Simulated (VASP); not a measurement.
Wanted: the native input for a VASP 6.6.1 run.

- Task: single point
- Functional: PBEsol
- Potentials or basis: VASP PAW PBE potentials, release 64 (Ru_pv, F, I)
- Cutoff: 520 eV
- k mesh: 12 × 12 × 1
- Occupations: fermi-dirac, width 0.02 eV
- Spin: no spin polarisation
- Dipole correction: yes
- Further INCAR settings: ALGO = Normal; EDIFF = 1e-06; NBANDS = 21

The structure of RuIF lies in POSCAR:

```
RuIF
1.0
    3.6054564703      0.0000000000      0.0000000000
   -1.8027282352      3.1224168955      0.0000000000
    0.0000000000      0.0000000000     30.0073011232
Ru F I
1 1 1
Direct
    0.3333333333      0.6666666667      0.3000927325
    0.6666666667      0.3333333333      0.3443345245
    0.6666666667      0.3333333333      0.2553537626
```

One way to write it, as run:

INCAR

```
SYSTEM = RuIF
PREC = Accurate
ENCUT = 520
EDIFF = 1E-6
ISMEAR = -1
SIGMA = 0.02
LREAL = .False.
LASPH = .True.
NELM = 80
ALGO = Normal
ISIF = 2
LWAVE = .False.
LCHARG = .False.
LDIPOL = .True.
IDIPOL = 3
DIPOL = 0.5 0.5 0.300
GGA = PS
NBANDS = 21
```

KPOINTS

```
Automatic mesh
0
Gamma
  12 12 1
  0 0 0
```

Potentials or basis: VASP PAW PBE potentials, release 64 (Ru_pv, F, I).

Command:

```console
$ cat potpaw_PBE.64/Ru_pv/POTCAR potpaw_PBE.64/F/POTCAR potpaw_PBE.64/I/POTCAR > POTCAR
$ mpirun -np 1 vasp_std > vasp.out
```

Results of the run:

- Largest force: 0.013 eV/Å
- Band gap on the k mesh: 0.82 eV (least direct gap 0.94 eV)

Caveat: the PAW data sets were made with another functional, which shifts forces and pressure a little; spin-orbit coupling is left out, which moves the levels of the heavy elements.

It took 110 s on 1 thread of Intel(R) Xeon(R) 6975P-C (Granite Rapids) (shared host), peak memory 0.49 GiB.
